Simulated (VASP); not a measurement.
# Ti7SiO15 (a cell with a defect) (vacancy hop of O beside Si) in VASP: a series of runs, part 2 of 2

VASP 6.6.1. The steps go on from the part before.

## Step 3: Single point, PBE

INCAR

```
SYSTEM = Ti7SiO15
ALGO = Normal
EDIFF = 1E-6
ENCUT = 520
GGA = PE
GGA_COMPAT = .FALSE.
ISIF = 2
ISMEAR = -1
LASPH = .TRUE.
LCHARG = .FALSE.
LREAL = .FALSE.
LWAVE = .FALSE.
NBANDS = 106
NELM = 120
PREC = Accurate
SIGMA = 0.01
```

KPOINTS

```
k-points
0
G
  1 1 1
  0 0 0
```

POSCAR

```
Ti7SiO15
1.0
    4.6435389800      4.6435389800      0.0000000000
   -4.6435389800      4.6435389800      0.0000000000
    0.0000000000      0.0000000000      5.9273749100
Ti Si O
7 1 15
Direct
    0.0110007691      0.4977706680      0.0418789099
    0.4995254718      0.0251549520      0.0023222759
   -0.0020690038      0.0006694248      0.2834563404
    0.0065407010      0.5016092274      0.5404981208
    0.4911590082      0.0222806356      0.5137231989
   -0.0072236930     -0.0034466169      0.7831375728
    0.5027843010      0.5135058649      0.7633851526
    0.5485408890      0.5119132218      0.2935236975
    0.1856985596      0.4971007049      0.2591710535
    0.7033889484      0.0067461477      0.2096616156
   -0.0043842638      0.2040218687     -0.0227282738
   -0.0038556799      0.7899724791     -0.0205541242
    0.4947383902      0.6086263111      0.0456247503
    0.2937753954      0.0079263898      0.2116505230
    0.8000754416      0.4954831886      0.2571156748
    0.2054565503      0.4924443425      0.7503647175
    0.6941522433     -0.0022235196      0.7250938342
    0.0004495494      0.2004020003      0.4862069708
    0.5051961468      0.6956418400      0.4835587496
   -0.0008343852      0.7955889928      0.4855218446
    0.5020765434      0.3053229457      0.4485223291
    0.2961938095     -0.0027536110      0.7277702297
    0.7863067406      0.4922491250      0.7258830537
```

Potentials or basis: VASP PAW PBE potentials, release 64 (Ti_sv, Si, O).

The run is started by

```
cat potpaw_PBE.64/Ti_sv/POTCAR potpaw_PBE.64/Si/POTCAR potpaw_PBE.64/O/POTCAR > POTCAR
mpirun -np 1 vasp_gam > vasp.out
```

OUTCAR:

```text
SYSTEM = Ti7SiO15
   EDIFF = 1E-6
   ENCUT = 520
   GGA = PE
   ISIF = 2
   ISMEAR = -1
   LASPH = .TRUE.
   LREAL = .FALSE.
   NELM = 120
   PREC = Accurate

 ion  position               nearest neighbor table
   1  0.011  0.498  0.042-   9 1.72  15 1.88  12 1.96  11 1.97  16 2.15  23 2.38
   2  0.500  0.025  0.002-  10 1.82  14 1.84  17 2.09  22 2.11   5 2.90
   3  0.998  0.001  0.283-  18 1.78  20 1.80  10 1.98  14 1.99  11 2.25  12 2.27
   4  0.007  0.502  0.540-  16 1.80  23 1.82  20 1.96  18 2.00   9 2.04  15 2.16
   5  0.491  0.022  0.514-  22 1.81  17 1.84  21 1.90  19 2.15  14 2.21  10 2.28   2 2.90
   6  0.993  0.997  0.783-  11 1.78  12 1.79  17 1.99  22 2.02  20 2.20  18 2.21
   7  0.503  0.514  0.763-  13 1.79  23 1.88  16 1.96  19 2.04  21 2.31   8 2.80
   8  0.549  0.512  0.294-  13 1.64  21 1.67  15 1.67  19 1.67   9 2.39   7 2.80
   9  0.186  0.497  0.259-   1 1.72   4 2.04   8 2.39
  10  0.703  0.007  0.210-   2 1.82   3 1.98   5 2.28
  11  0.996  0.204  0.977-   6 1.78   1 1.97   3 2.25
  12  0.996  0.790  0.979-   6 1.79   1 1.96   3 2.27
  13  0.495  0.609  0.046-   8 1.64   7 1.79
  14  0.294  0.008  0.212-   2 1.84   3 1.99   5 2.21
  15  0.800  0.495  0.257-   8 1.67   1 1.88   4 2.16
  16  0.205  0.492  0.750-   4 1.80   7 1.96   1 2.15
  17  0.694  0.998  0.725-   5 1.84   6 1.99   2 2.09
  18  0.000  0.200  0.486-   3 1.78   4 2.00   6 2.21
  19  0.505  0.696  0.484-   8 1.67   7 2.04   5 2.15
  20  0.999  0.796  0.486-   3 1.80   4 1.96   6 2.20
  21  0.502  0.305  0.449-   8 1.67   5 1.90   7 2.31
  22  0.296  0.997  0.728-   5 1.81   6 2.02   2 2.11
  23  0.786  0.492  0.726-   4 1.82   7 1.88   1 2.38

  LATTYP: Found a simple tetragonal cell.
 ALAT       =     6.5669558029
 C/A-ratio  =     0.9026061828

  Lattice vectors:

 A1 = (   4.6435389800,   4.6435389800,   0.0000000000)
 A2 = (  -4.6435389800,   4.6435389800,   0.0000000000)
 A3 = (   0.0000000000,   0.0000000000,   5.9273749100)

Analysis of symmetry for initial positions (statically):
=====================================================================
 Subroutine PRICEL returns:
 Original cell was already a primitive cell.

 Routine SETGRP: Setting up the symmetry group for a
 simple tetragonal supercell.

 Subroutine GETGRP returns: Found  1 space group operations
 (whereof  1 operations were pure point group operations)
 out of a pool of 16 trial point group operations.

The static configuration has the point symmetry C_1 .

Analysis of symmetry for dynamics (positions and initial velocities):
=====================================================================
 Subroutine PRICEL returns:
 Original cell was already a primitive cell.

 Routine SETGRP: Setting up the symmetry group for a
 simple tetragonal supercell.

 Subroutine GETGRP returns: Found  1 space group operations
 (whereof  1 operations were pure point group operations)
 out of a pool of 16 trial point group operations.

The dynamic configuration has the point symmetry C_1 .

 Subroutine INISYM returns: Found  1 space group operations
 (whereof  1 operations are pure point group operations),
 and found     1 'primitive' translations

----------------------------------------------------------------------------------------

                                     Primitive cell

  volume of cell :     255.6175

  direct lattice vectors                    reciprocal lattice vectors
     4.643538980  4.643538980  0.000000000     0.107676495  0.107676495  0.000000000
[... 80 lines left out ...]

 Found      1 irreducible k-points:

 Following reciprocal coordinates:
            Coordinates               Weight
  0.000000  0.000000  0.000000      1.000000
   k-points           NKPTS =      1   k-points in BZ     NKDIM =      1   number of bands    NBANDS=    106
   number of dos      NEDOS =    301   number of ions     NIONS =     23
   total plane-waves  NPLWV = 120000
   dimension x,y,z NGX =    50 NGY =   50 NGZ =   48
   dimension x,y,z NGXF=   100 NGYF=  100 NGZF=   96
   ions per type =               7   1  15
   NGX,Y,Z   is equivalent  to a cutoff of  12.66, 12.66, 13.46 a.u.
   NGXF,Y,Z  is equivalent  to a cutoff of  25.32, 25.32, 26.93 a.u.
 SYSTEM =  Ti7SiO15
   PREC   = accura    normal or accurate (medium, high low for compatibility)
   ISTART =      0    job   : 0-new  1-cont  2-samecut
   ICHARG =      2    charge: 1-file 2-atom 10-const
   ISPIN  =      1    spin polarized calculation?
   LNONCOLLINEAR =      F non collinear calculations
   LSORBIT =      F    spin-orbit coupling
   LASPH  =      T    aspherical Exc in radial PAW
   ENCUT  =  520.0 eV  38.22 Ry    6.18 a.u.  12.21 12.21 11.02*2*pi/ulx,y,z
   NELM   =    120;   NELMIN=  2; NELMDL= -5     # of ELM steps
   EDIFF  = 0.1E-05   stopping-criterion for ELM
   LREAL  =      F    real-space projection
   EDIFFG = 0.1E-04   stopping-criterion for IOM
   NSW    =      0    number of steps for IOM
   IBRION =     -1    ionic relax: 0-MD 1-quasi-New 2-CG
   NFREE  =      0    steps in history (QN), initial steepest desc. (CG)
   ISIF   =      2    stress and relaxation
   ISYM   =      2    0-nonsym 1-usesym 2-fastsym
   POTIM  = 0.5000    time-step for ionic-motion
   TEBEG  =    0.0;   TEEND  =   0.0 temperature during run
   PSTRESS=    0.0 pullay stress
   NELECT =     178.0000    total number of electrons
   NUPDOWN=      -1.0000    fix difference up-down
   EMIN   =  10.00;   EMAX   =-10.00  energy-range for DOS
   EFERMI =   0.00;   METHOD = LEGACY
   ISMEAR =    -1;   SIGMA  =   0.01  broadening in eV -4-tet -1-fermi 0-gaus
   EFERMI_NEDOS =   21; number of points for ismear=-14 and -15
   IALGO  =     38    algorithm
   IMIX   =      4    mixing-type and parameters
     AMIX     =   0.40;   BMIX     =  1.00
     AMIX_MAG =   1.60;   BMIX_MAG =  1.00
  volume/ion in A,a.u.               =      11.11        75.00
  Fermi-wavevector in a.u.,A,eV,Ry     =   1.451058  2.742101 28.647992  2.105568
  Thomas-Fermi vector in A             =   2.568598
   LORBIT       =      0    0 simple, 1 ext, 2 COOP (PROOUT), +10 PAW based schemes
   GGA     = PE    functional components
[... 5 lines left out ...]
 non-spin polarized calculation
  energy-cutoff  :      520.00
  volume of cell :      255.62
 maximum number of plane-waves:      3432
 NGX is ok and might be reduce to    50
   NGX = 25   NGY = 25   NGZ = 23

 number of electron     177.9999998 magnetization

 Free energy of the ion-electron system (eV)
  ---------------------------------------------------
  ext. energy  EPLUGINS =         0.00000000
  ---------------------------------------------------
  free energy    TOTEN  =      -199.24527908 eV

  energy without entropy =     -199.24527908  energy(sigma->0) =     -199.24527908

 E-fermi :   6.2909     XC(G=0): -10.9830

 val. band max:        6.0425741707   @ k =   0.0000   0.0000   0.0000
 cond. band min:       6.7405672999   @ k =   0.0000   0.0000   0.0000
 fundamental gap:      0.6979931292
 Fermi energy:         6.2909035348

 k-point     1 :       0.0000    0.0000    0.0000
  band No.  band energies     occupation
      1     -52.6177      2.00000
      2     -52.3697      2.00000
      3     -52.2207      2.00000
      4     -52.1977      2.00000
      5     -52.1585      2.00000
      6     -51.9606      2.00000
[... 93 lines left out ...]
    100       7.7597      0.00000
    101       7.8148      0.00000
 [bands above 101 left out]

------------------------ aborting loop because EDIFF is reached ----------------------------------------

  FORCE on cell =-STRESS in cart. coord.  units (eV):
  Direction    XX          YY          ZZ          XY          YZ          ZX
  --------------------------------------------------------------------------------------
  -------------------------------------------------------------------------------------
  Total        4.6626797      4.5849607     11.3531348      3.0583385      2.3399197      0.7805340
  in kB       29.2250717     28.7379387     71.1599759     19.1692689     14.6663132      4.8922855
  external PRESSURE =      43.0409954 kB  Pullay stress =       0.0000000 kB

 VOLUME and BASIS-vectors are now :
 -----------------------------------------------------------------------------
  energy-cutoff  :      520.00
  volume of cell :      255.62
      direct lattice vectors                 reciprocal lattice vectors
     4.643538980  4.643538980  0.000000000     0.107676495  0.107676495  0.000000000
    -4.643538980  4.643538980  0.000000000    -0.107676495  0.107676495  0.000000000
     0.000000000  0.000000000  5.927374910     0.000000000  0.000000000  0.168708748

 POSITION                                       TOTAL-FORCE (eV/Angst)
 -----------------------------------------------------------------------------------
     -2.26033      2.36250      0.24823        -0.032230     -0.102185     -0.119930
      2.20276      2.43637      0.01376        -0.057051      0.076526     -0.052485
      4.63082      4.63704      1.68015         0.030407     -0.039338     -0.118419
     -2.29887      2.35961      3.20374         0.008878     -0.038096     -0.068809
      2.17726      2.38418      3.04503        -0.034289      0.017801     -0.089584
     -0.01754      9.23753      4.64195         0.047076     -0.039821     -0.105226
[... 15 lines left out ...]
     -3.25536      6.00614      4.31377         0.010312     -0.063560      0.057320
      1.36547      5.93702      4.30258         0.053476     -0.059739      0.064055
 -----------------------------------------------------------------------------------
    total drift:                                0.000173      0.000312      0.000032

  FREE ENERGIE OF THE ION-ELECTRON SYSTEM (eV)
  ---------------------------------------------------
  free  energy   TOTEN  =      -199.2452790787 eV

  energy  without entropy=     -199.2452790786  energy(sigma->0) =     -199.24527908
```

Run time: 32 s. Hardware: 1 thread of AMD EPYC 9R45 (Zen 5), shared host; peak memory 0.28 GiB.

Results:

| Quantity | Value |
| --- | --- |
| Free energy | -199.2453 eV |
| Pressure | 4.3 GPa |
| Largest force | 0.581 eV/Å |
| Band gap on the k mesh | 0.70 eV |

Forces in eV/Å, atoms in the order of the input:
```
Ti  -0.032 -0.102 -0.120
Ti  -0.057  0.077 -0.052
Ti   0.030 -0.039 -0.118
Ti   0.009 -0.038 -0.069
Ti  -0.034  0.018 -0.090
Ti   0.047 -0.040 -0.105
Ti  -0.001 -0.006 -0.045
Si  -0.052 -0.028 -0.075
O    0.153  0.077  0.091
O    0.023  0.022  0.060
O    0.002  0.002  0.066
O    0.071 -0.062  0.077
O   -0.398  0.423 -0.011
O   -0.022 -0.014  0.054
O    0.024 -0.067 -0.010
O    0.079 -0.037  0.056
O    0.083  0.013  0.062
O   -0.011  0.017  0.068
O   -0.017 -0.015  0.081
O    0.061 -0.066  0.050
O   -0.022 -0.011 -0.089
O    0.010 -0.064  0.057
O    0.053 -0.060  0.064
```

Caveat: the k points lie up to 1.06 Å⁻¹ apart.
